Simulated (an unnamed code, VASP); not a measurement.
WSO in VASP and in the unnamed code

```
W O S
1.0
     3.02199    0.00000    0.00000
    -1.51099    2.61712    0.00000
     0.00000    0.00000   30.21242
W O S
1 1 1
Direct
  0.33333 0.66667 0.30307
  0.66667 0.33333 0.34096
  0.66667 0.33333 0.24965
```

Change from the starting cell: hydrostatic strain +1.0%.

Alike in both runs: task single point; functional r2SCAN; k mesh 12 × 12 × 1; no spin polarisation.

|  | VASP | unnamed code |
| --- | --- | --- |
| version | VASP 6.6.1 | unnamed code |
| potentials or method | VASP PAW PBE potentials, release 64 (W_sv, O, S) | plane waves, PAW |
| plane-wave cutoff (eV) | 520 | 500 |
| occupations | gaussian, width 0.01 eV | fixed |
| valence electrons in the cell | 26 | 26 |

VASP gave:

| Property | Result |
| --- | --- |
| gap on the k mesh at the Fermi level (eV) | 1.43 |
| rms of the force components (eV/Å) | 0.084 |

Q: Estimate the unnamed code's values.

A: gap on the k mesh at the Fermi level (eV): 1.43; rms of the force components (eV/Å): 0.000.

VASP's potentials were made for PBE, not for r2SCAN. Atom by atom the forces differ by 0.084 eV/Å (rms over components).

Spin-orbit coupling is off throughout.

Run times:

- unnamed code: 8.2 s of wall time on 4 threads of an Arm Neoverse V1, started by `dft run input.yaml --threads 4 --pin off --max-ram 5529MiB --backend cpu --events-out ev --progress --plain --runs-dir out`.

Each time is that of a single run on a host shared with other jobs, which can slow it. A run may also have computed things that aren't shown. The unnamed code was a development build.
